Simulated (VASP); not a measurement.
Be:

```xyz
2
Lattice="0.0000 2.0854 2.0854 2.0854 0.0000 2.0854 2.0854 2.0854 0.0000" Properties=species:S:1:pos:R:3 pbc="T T T"
Be    2.0854    2.0854    2.0854
Be    3.1281    3.1281    3.1281
```

This isn't the form of Be at room conditions, which is hcp.

- Program: VASP 6.6.1
- Task: relaxation of cell and atoms
- Functional: r2SCAN
- Potentials or basis: VASP PAW PBE potentials, release 64 (Be)
- Cutoff: 660 eV
- k mesh: 8 × 8 × 8
- Occupations: gaussian, width 0.1 eV
- Spin: no spin polarisation

At the start: pressure 49.1 GPa; volume 9.07 Å³/atom.

Task: How do energy, volume and symmetry change on relaxing?

Result: Over 4 steps the energy falls by 629.8 meV/atom and the volume is 15.02 Å³/atom (+65.6 %); space group Fd-3m (No. 227, to 0.1 Å) before and after.

The path:
| step | energy change (eV) | largest force (eV/Å) | pressure (GPa) | volume (Å³) |
| --- | --- | --- | --- | --- |
| 1 | 0.0000 | 0.0000 | 49.15 | 18.14 |
| 2 | -1.1898 | 0.0000 | 6.64 | 26.46 |
| 3 | -1.2518 | 0.0000 | 1.99 | 28.84 |
| 4 | -1.2596 | 0.0000 | 0.16 | 30.04 |

Final structure:
```
CELL_PARAMETERS angstrom
0.00000 2.46732 2.46732
2.46732 0.00000 2.46732
2.46732 2.46732 0.00000
ATOMIC_POSITIONS crystal
Be 0.50000 0.50000 0.50000
Be 0.75000 0.75000 0.75000
```

Caveat: the volume moved by over 15 % at a fixed basis, so the end points are rough; the PAW data sets were made with another functional, which shifts forces and pressure a little.

Timing: the r2SCAN cell relaxation behind this (2 atoms in its input) took 2.1 min (wall time) on one MPI rank of Intel Xeon 8481C. The command was `mpirun -np 1 vasp_std > vasp.out`. The host was shared with other jobs.
